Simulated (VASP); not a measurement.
# Bi in VASP: a series of runs, part 2 of 2

VASP 6.6.1.

**3. Single point, PBEsol, non-collinear spin, zero start, spin-orbit coupling**

This run uses another cell than the first one, of 35.07 Å³/atom.

Input file INCAR:

```
ALGO     = Normal         # electronic algorithm
EDIFF    = 1E-6           # SCF threshold, eV
ENCUT    = 500            # plane-wave cutoff, eV
GGA      = PS             # functional
GGA_COMPAT= F            
ISIF     = 2              # what is computed and relaxed
ISMEAR   = -1             # smearing method
LASPH    = T              # aspherical terms in the spheres
LCHARG   = T              # write CHGCAR
LORBIT   = 11             # projections on sites
LORBMOM  = T            
LREAL    = F              # projectors in reciprocal space
LSORBIT  = T              # spin-orbit coupling
LVHAR    = T            
LWAVE    = F              # write WAVECAR
MAGMOM   = 0 0 0 0 0 0    # initial moments
NBANDS   = 42             # bands
NELM     = 200            # most SCF steps
PREC     = Accurate       # precision mode
SIGMA    = 0.05           # smearing width, eV
```

Input file KPOINTS:

```
k-points
0
Gamma
  7 7 7
```

Input file POSCAR:

```
Bi
1.0
    2.2675000000      1.3091417354      3.9380000000
   -2.2675000000      1.3091417354      3.9380000000
    0.0000000000     -2.6182834708      3.9380000000
Bi
2
Direct
    0.7660000000      0.7660000000      0.7660000000
    0.2340000000      0.2340000000      0.2340000000
```

Potentials or basis: VASP PAW PBE potentials, release 64 (Bi_d).

On the command line:

```
> cat potpaw_PBE.64/Bi_d/POTCAR > POTCAR
> mpirun -np 1 vasp_ncl > vasp.out
```

It took 1.9 min on 1 thread of Intel Xeon 6975P-C (Granite Rapids), shared host; peak memory 0.45 GiB.

It converged, with:

| Item | Value |
| --- | --- |
| Free energy | -10.2303 eV |
| Pressure | 0.5 GPa |
| Largest force | 0.105 eV/Å |
| Net moment | 0.00 μB per cell |
| Valence electrons inside the program's atomic spheres | Bi 12.80 |

Forces in eV/Å, atoms in the order of the input:
```
Bi   0.000  0.000 -0.105
Bi   0.000  0.000  0.105
```

Stress tensor (GPa, compression positive):
```
0.60 0.00 0.00
0.00 0.60 0.00
0.00 0.00 0.36
```

Moments on the atoms (μB; x, y, z):
```
Bi  0.00 0.00 0.00
Bi  0.00 0.00 0.00
```

Caveat: the PAW data sets were made with another functional, which shifts forces and pressure a little.

**4. Single point, HSE06**

This run uses another cell than the first one, of 34.37 Å³/atom.

Input file POSCAR:

```
Bi
1.0
    2.2522814206      1.3003552845      3.9115696734
   -2.2522814206      1.3003552845      3.9115696734
    0.0000000000     -2.6007105690      3.9115696734
Bi
2
Direct
    0.7660000000      0.7660000000      0.7660000000
    0.2340000000      0.2340000000      0.2340000000
```

Input file INCAR.step1:

```
SYSTEM = Bi
  ALGO = Normal
  EDIFF = 1E-5
  ENCUT = 450
  GGA = PE
  GGA_COMPAT = .False.
  ISIF = 2
  ISMEAR = -1
  KPAR = 8
  LASPH = .True.
  LCHARG = .False.
  LREAL = .False.
  LWAVE = .True.
  NBANDS = 22
  NELM = 120
  PREC = Accurate
  SIGMA = 0.05
```

Input file INCAR.step2:

```
SYSTEM = Bi
  ALGO = Normal
  EDIFF = 1E-6
  ENCUT = 450
  GGA = PE
  GGA_COMPAT = .False.
  HFSCREEN = 0.2079
  ISIF = 2
  ISMEAR = -1
  ISTART = 1
  KPAR = 8
  LASPH = .True.
  LCHARG = .False.
  LHFCALC = .True.
  LREAL = .False.
  LWAVE = .False.
  NBANDS = 22
  NELM = 120
  PREC = Accurate
  PRECFOCK = Normal
  SIGMA = 0.05
```

Input file KPOINTS:

```
k-points
0
Gamma
  4 4 4
  0 0 0
```

On the command line:

```
> cat potpaw_PBE.64/Bi_d/POTCAR > POTCAR
> cp INCAR.step1 INCAR
> mpirun -np 8 vasp_std > vasp.out
> cp INCAR.step2 INCAR
> mpirun -np 8 vasp_std > vasp.out
```

Wall time 8.6 min (8 MPI ranks of Intel Xeon Platinum 8259CL at 2.50GHz (Skylake/Cascade Lake), shared host); peak memory 0.28 GiB.

The run converged. Its results:

```yaml
Free_energy: -9.2108 eV
Pressure: 1.4 GPa
Largest_force: 0.178 eV/Å
```

Forces in eV/Å, atoms in the order of the input:
```
Bi   0.000  0.000  0.178
Bi   0.000  0.000 -0.178
```

Stress tensor (GPa, compression positive):
```
1.44 0.00 0.00
0.00 1.44 0.00
0.00 0.00 1.30
```

Levels at points of the mesh, in eV from the Fermi level:
| k point | band 12 | band 13 | band 14 | band 15 | band 16 | band 17 | band 18 | band 19 |
| --- | --- | --- | --- | --- | --- | --- | --- | --- |
| (0.00, 0.00, 0.00) | -7.62 | -1.55 | -1.27 | -1.27 | 3.12 | 3.68 | 3.68 | 6.35 |
| (0.50, 0.00, 0.00) | -11.42 | -1.36 | -1.25 | -0.07 | 0.07 | 0.89 | 1.44 | 8.39 |
| (0.50, 0.50, 0.00) | -10.07 | -5.26 | -3.34 | -3.21 | 2.79 | 5.93 | 6.40 | 8.03 |
| (0.50, 0.50, 0.50) | -10.73 | -0.66 | -0.59 | -0.59 | 1.05 | 1.05 | 1.11 | 7.90 |

Caveat: the k points lie up to 0.42 Å⁻¹ apart; the PAW data sets were made with another functional, which shifts forces and pressure a little; spin-orbit coupling is left out, which moves the levels of the heavy elements.

**5. Single point, b88 exchange, pbe correlation, non-collinear spin, zero start, spin-orbit coupling (atoms moved at random)**

Input file INCAR:

```
  PREC = Accurate
  ENCUT = 500
  EDIFF = 1E-6
  ISMEAR = -1
  SIGMA = 0.1
  LREAL = F
  LASPH = T
  NELM = 200
  ALGO = Normal
  ISIF = 2
  LWAVE = F
  LCHARG = F
  MAGMOM = 0 0 0 0 0 0
  LORBIT = 11
  LSORBIT = T
  GGA_COMPAT = F
  LORBMOM = T
  GGA = LIBXC
  LIBXC1 = GGA_X_B88
  LIBXC2 = GGA_C_PBE
  NBANDS = 42
```

Input file KPOINTS:

```
regular mesh
0
Gamma
  6 6 6
```

Input file POSCAR:

```
Bi
1.0
    2.2675000000      1.3091417354      3.9380000000
   -2.2675000000      1.3091417354      3.9380000000
    0.0000000000     -2.6182834708      3.9380000000
Bi
2
Direct
    0.7632936206      0.7690822381      0.7584325702
    0.2335283794      0.2394617619      0.2285854298
```

On the command line:

```
> cat potpaw_PBE.64/Bi_d/POTCAR > POTCAR
> mpirun -np 1 vasp_ncl > vasp.out
```

Run time: 9.9 min. Hardware: 1 thread of Intel Xeon Platinum 8259CL at 2.50GHz (Skylake/Cascade Lake), shared host; peak memory 0.63 GiB.

It converged, with:

| Item | Value |
| --- | --- |
| Free energy | -9.1632 eV |
| Pressure | 2.6 GPa |
| Largest force | 0.007 eV/Å |
| Net moment | 0.00 μB per cell |
| Valence electrons inside the program's atomic spheres | Bi 12.81 |

Forces in eV/Å, atoms in the order of the input:
```
Bi  -0.001  0.001 -0.007
Bi   0.001 -0.001  0.007
```

Stress tensor (GPa, compression positive):
```
2.63 0.00 0.00
0.00 2.63 0.00
0.00 0.00 2.46
```

Moments on the atoms (μB; x, y, z):
```
Bi  0.00 0.00 0.00
Bi  0.00 0.00 0.00
```

Caveat: the cell differs from its parent crystal (atoms moved at random); the PAW data sets were made with another functional, which shifts forces and pressure a little.

**6. Single point, PBE0**

Input file POSCAR:

```
Bi
1.0
    2.3119720748      1.3348176998      4.0152352947
   -2.3119720748      1.3348176998      4.0152352947
    0.0000000000     -2.6696353996      4.0152352947
Bi
2
Direct
    0.7660000000      0.7660000000      0.7660000000
    0.2340000000      0.2340000000      0.2340000000
```

Input file INCAR.step1:

```
SYSTEM = Bi
PREC     = Accurate       ! precision mode
ENCUT    = 520            ! plane-wave cutoff, eV
EDIFF    = 1E-5           ! SCF threshold, eV
ISMEAR   = -1             ! smearing method
SIGMA    = 0.05           ! smearing width, eV
LREAL    = .False.        ! projectors in reciprocal space
LASPH    = .True.         ! aspherical terms in the spheres
NELM     = 80             ! most SCF steps
ALGO     = Normal         ! electronic algorithm
ISIF     = 2              ! what is computed and relaxed
LWAVE    = .True.         ! write WAVECAR
LCHARG   = .False.        ! write CHGCAR
NBANDS   = 22             ! bands
GGA      = PE             ! functional
```

Input file INCAR.step2:

```
SYSTEM = Bi
PREC     = Accurate       ! precision mode
ENCUT    = 520            ! plane-wave cutoff, eV
EDIFF    = 1E-7           ! SCF threshold, eV
ISMEAR   = -1             ! smearing method
SIGMA    = 0.05           ! smearing width, eV
LREAL    = .False.        ! projectors in reciprocal space
LASPH    = .True.         ! aspherical terms in the spheres
NELM     = 80             ! most SCF steps
ALGO     = Normal         ! electronic algorithm
ISIF     = 2              ! what is computed and relaxed
LWAVE    = .False.        ! write WAVECAR
LCHARG   = .False.        ! write CHGCAR
GGA      = PE             ! functional
LHFCALC  = .True.         ! exact exchange
AEXX     = 0.25           ! exact-exchange fraction
PRECFOCK = Normal       
NBANDS   = 22             ! bands
ISTART   = 1
```

Input file KPOINTS:

```
regular mesh
0
Gamma
  4 4 4
  0 0 0
```

Potentials or basis: VASP PAW PBE potentials, release 64 (Bi_d).

On the command line:

```
> cat potpaw_PBE.64/Bi_d/POTCAR > POTCAR
> cp INCAR.step1 INCAR
> mpirun -np 1 vasp_std > vasp.out
> cp INCAR.step2 INCAR
> mpirun -np 1 vasp_std > vasp.out
```

It took 86 min on 1 thread of Intel Xeon Platinum 8488C (Sapphire Rapids), shared host; peak memory 0.23 GiB.

The run converged, but its numbers aren't listed here, since they failed a check.

Caveat: the k points lie up to 0.41 Å⁻¹ apart; the mesh shows a gap though the element is a metal; the PAW data sets were made with another functional, which shifts forces and pressure a little; spin-orbit coupling is left out, which moves the levels of the heavy elements.

**7. Overview**

| level | spin | cell | k mesh | cutoff (eV) | smearing | grid for exact exchange (PRECFOCK) | second try | share of exact exchange | screening parameter | pressure (GPa) | moment (μB) | largest force (eV/Å) |
| --- | --- | --- | --- | --- | --- | --- | --- | --- | --- | --- | --- | --- |
| r2SCAN | off | a = 4.822 Å, angles 57.3°, 2 atoms, atomic positions A | 7 × 7 × 7 | 520 | fermi-dirac 0.05 eV | - | - | - | - | -1.5 | - | 0.23 |
| PBEsol | non-collinear, zero start, SOC | a = 4.729 Å, angles 57.3°, 2 atoms, atomic positions A | 7 × 7 × 7 | 500 | fermi-dirac 0.05 eV | - | - | - | - | 0.5 | 0.00 | 0.10 |
| HSE06 | off | a = 4.697 Å, angles 57.3°, 2 atoms, atomic positions A | 4 × 4 × 4 | 450 | fermi-dirac 0.05 eV | Normal | timeout | 0.25 | 0.2079 1/Å | 1.4 | - | 0.18 |
| b88 exchange, pbe correlation | non-collinear, zero start, SOC | a = 4.729 Å, angles 57.3°, 2 atoms, atomic positions B | 6 × 6 × 6 | 500 | fermi-dirac 0.1 eV | - | - | - | - | 2.6 | 0.00 | 0.01 |

Alike in all rows: task single point; potentials or basis VASP PAW PBE potentials, release 64 (Bi_d).

Caveats: some runs use coarse meshes; the PAW data sets were made with another functional, which shifts forces and pressure a little; spin-orbit coupling is left out, which moves the levels of the heavy elements (at least some runs).

Total energies depend on the potentials used, so only differences within one code and one set of settings carry meaning.
